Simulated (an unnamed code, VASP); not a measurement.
## One calculation of SnTe, two programs

```
Sn Te
1.0
     0.00000    3.12602    3.12602
     3.12602    0.00000    3.12602
     3.12602    3.12602    0.00000
Sn Te
1 1
Cartesian
  -0.0897 0.0000 0.0000
  3.2095 3.1260 3.1260
```

Change from the starting cell: mode 1 frozen in at -0.092 Å, equal normal strain along x, y and z -0.0250.

Alike in both runs: task single point; functional PBE; k mesh 10 × 10 × 10; occupations gaussian, width 0.03 eV; no spin polarisation.

```csv
,VASP,unnamed code
version,VASP 6.6.1,unnamed code
potentials or method,"VASP PAW PBE potentials, release 64 (Sn_d, Te)","scalar-relativistic, plane waves, PAW"
plane-wave cutoff (eV),520,420
valence electrons in the cell,20,30
```

|  | VASP | unnamed code | unnamed code less VASP |
| --- | --- | --- | --- |
| gap on the k mesh at the Fermi level (eV) | 0.48 | 0.47 | -0.008 |
| least direct gap on the mesh (eV) | 0.48 | 0.47 | -0.008 |
| pressure (GPa) | 4.0 | 4.0 | +0.04 |
| traceless stress, the component that is largest in VASP (GPa) | 0.71 | 0.70 | -0.010 |
| rms of the force components (eV/Å) | 0.119 | 0.116 | -0.0038 |

Atom by atom the forces differ by 0.004 eV/Å (rms over components). VASP's potentials hold 20 valence electrons a cell and the unnamed code's 30, so a difference there can come from the potentials and not from the codes.

Neither program's run includes spin-orbit coupling.

Cost of the runs:

- unnamed code: 13 s of wall time on 1 thread of an Arm Neoverse V1, started by `dft run input.yaml --threads 1 --pin off --max-ram 2048MiB --backend cpu --events-out ev --progress --plain --runs-dir out`.

Each time is that of a single run on a host shared with other jobs, which can slow it. A run may also have computed things that aren't shown. The unnamed code was a development build.
